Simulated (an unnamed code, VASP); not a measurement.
## Two plane-wave programs on BAs

```
B As
1.0
     2.71442    0.00000    0.00000
     0.00000    2.71442    0.00000
     0.00000    0.00000    2.71442
B As
1 1
Direct
  0.00000 0.00000 0.00000
  0.50000 0.50000 0.50000
```

Alike in both runs: task relaxation of cell and atoms; functional PBE; k mesh 15 × 15 × 15; occupations fermi-dirac, width 0.05 eV; no spin polarisation.

|  | VASP | unnamed code |
| --- | --- | --- |
| version | VASP 6.6.1 | unnamed code |
| potentials or method | VASP PAW PBE potentials, release 64 (B, As) | PAW with the unnamed code's default frozen-core files, scalar-relativistic |
| plane-wave cutoff (eV) | 600 | 420 |
| valence electrons in the cell | 8 | 18 |

|  | VASP | unnamed code | unnamed code less VASP |
| --- | --- | --- | --- |
| relaxed volume (Å³/atom) | 12.70 | 12.68 | -0.019 |
| relaxed cell length with the largest relative difference (Å) | 2.940 | 2.938 | -0.0015 |

VASP's potentials hold 8 valence electrons a cell and the unnamed code's 18, so a difference there can come from the potentials and not from the codes.

Noted on VASP's run: the volume moved by over 15 %; too few bands were computed for a metal, which touches its energy and stress.

Time and hardware:

|  | VASP | unnamed code |
| --- | --- | --- |
| wall time | not given | 14 s |
| run on | 1 core | 1 thread |
| processor | Intel Xeon 8259CL | Arm Neoverse V2 |
| launch command | `mpirun -np 1 vasp_std > vasp.out` | `dft run input.yaml --threads 1 --pin off --max-ram 2048MiB --backend cpu --events-out ev --progress --plain --runs-dir out` |

Each time is that of a single run on a shared host, so it is rough. The unnamed code's time covers its whole relaxation, of 8 steps. The unnamed code was a development build. These times show the scale of the cost.
